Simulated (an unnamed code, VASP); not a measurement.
## Ba3Zn: VASP beside the unnamed code

```xyz
4
Lattice="5.6761 0.0000 0.0000 0.0000 5.6761 0.0000 0.0000 0.0000 5.6761" Properties=species:S:1:pos:R:3 pbc="T T T"
Ba    0.0000    2.8381    2.8381
Ba    2.8381    0.0000    2.8381
Ba    2.8381    2.8381    0.0000
Zn    0.0000    0.0000    0.0000
```

Alike in both runs: task relaxation of cell and atoms; functional PBE; k mesh 8 × 8 × 8; occupations gaussian, width 0.1 eV; no spin polarisation.

|  | VASP | unnamed code |
| --- | --- | --- |
| version | VASP 6.6.1 | unnamed code |
| potentials or method | VASP PAW PBE potentials, release 64 (Ba_sv, Zn) | scalar-relativistic, plane waves, PAW |
| plane-wave cutoff (eV) | 600 | 420 |
| valence electrons in the cell | 42 | 42 |

The unnamed code gave:

* gap on the k mesh at the Fermi level, each at its own relaxed structure (eV): none
* relaxed volume (Å³/atom): 45.29
* relaxed length of the cell vector where the two differ most in proportion (Å): 5.658

Task: What did VASP give for the same quantities?

Result: gap on the k mesh at the Fermi level, each at its own relaxed structure (eV): none; relaxed volume (Å³/atom): 45.85; relaxed length of the cell vector where the two differ most in proportion (Å): 5.682.

A gap of «none» marks a metal or a gap that the smearing closes.

Neither program's run includes spin-orbit coupling.

How long it took:

- unnamed code: 47 s of wall time on 1 thread of an Arm Neoverse V1, started by `dft run input.yaml --threads 1 --pin off --max-ram 2560MiB --backend cpu --events-out ev --progress --plain --runs-dir out`.

Each run was timed once on a shared host, so it is rough. The unnamed code's time covers its whole relaxation, of 4 steps. The unnamed code was a development build. These times show the scale of the cost.
